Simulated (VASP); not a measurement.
Crystal: Te2Mo.

```xyz
6
Lattice="3.5182 0.0000 0.0000 -1.7591 3.0469 0.0000 0.0000 0.0000 13.9736" Properties=species:S:1:pos:R:3 pbc="T T T"
Te    1.7591    1.0156    5.2960
Te    0.0000    2.0312   12.2828
Te    1.7591    1.0156    1.6908
Te    0.0000    2.0312    8.6776
Mo    1.7591    1.0156   10.4802
Mo    0.0000    2.0312    3.4934
```

- Program: VASP 6.6.1
- Task: relaxation of cell and atoms
- Functional: PBE
- Potentials or basis: VASP PAW PBE potentials, release 64 (Te, Mo_sv)
- Cutoff: 600 eV
- k mesh: 9 × 9 × 2
- Occupations: fermi-dirac, width 0.05 eV
- Spin: no spin polarisation

At the start: pressure 2.9 GPa; volume 24.96 Å³/atom.

Question: Where does the relaxation end?

Answer: Over 41 steps the energy falls by 14.1 meV/atom and the volume is 27.73 Å³/atom (+11.1 %); space group P6_3/mmc (No. 194, to 0.1 Å) before and after.

Step by step:
```
step  energy change (eV)  largest force (eV/Å)  pressure (GPa)  volume (Å³)
   1              0.0000                0.1884            2.89       149.79
   3             -0.0356                0.2241            0.12       153.64
   5             -0.0492                0.0712           -0.06       156.25
   7             -0.0703                0.0033            0.49       158.09
   9             -0.0736                0.0763            0.99       159.52
  11             -0.0797                0.0706            0.17       162.16
  13             -0.0808                0.0786            0.03       162.77
  15             -0.0820                0.0147           -0.20       165.26
  17             -0.0834                0.0037            0.00       164.10
  19             -0.0834                0.0121            0.09       164.01
  21             -0.0834                0.0030            0.04       164.06
  23             -0.0836                0.0111            0.06       164.14
  25             -0.0837                0.0178            0.04       164.34
  27             -0.0839                0.0271           -0.05       164.87
  29             -0.0841                0.0379           -0.16       165.60
  31             -0.0842                0.0293           -0.15       165.83
  33             -0.0844                0.0065           -0.06       166.73
  35             -0.0844                0.0087           -0.09       166.34
  37             -0.0844                0.0008           -0.07       166.58
  39             -0.0846                0.0077            0.02       166.41
  41             -0.0846                0.0018            0.03       166.38
```

Final structure:
```
Te Mo
1.0
     3.55530    0.00000    0.00000
    -1.77765    3.07898    0.00000
     0.00000    0.00000   15.19936
Te Mo
4 2
Direct
  0.66667 0.33333 0.36904
  0.33333 0.66667 0.86904
  0.66667 0.33333 0.13096
  0.33333 0.66667 0.63096
  0.66667 0.33333 0.75000
  0.33333 0.66667 0.25000
```

Caveat: this functional lacks dispersion, which binds layers or chains, so the pressure and a relaxed spacing across them are unreliable.

Cost: the PBE cell relaxation behind this (6 atoms in its input) took 26 min on one MPI rank of Intel Xeon 6975P-C (Granite Rapids). The command was `mpirun -np 1 vasp_std > vasp.out`. The host was shared with other jobs.
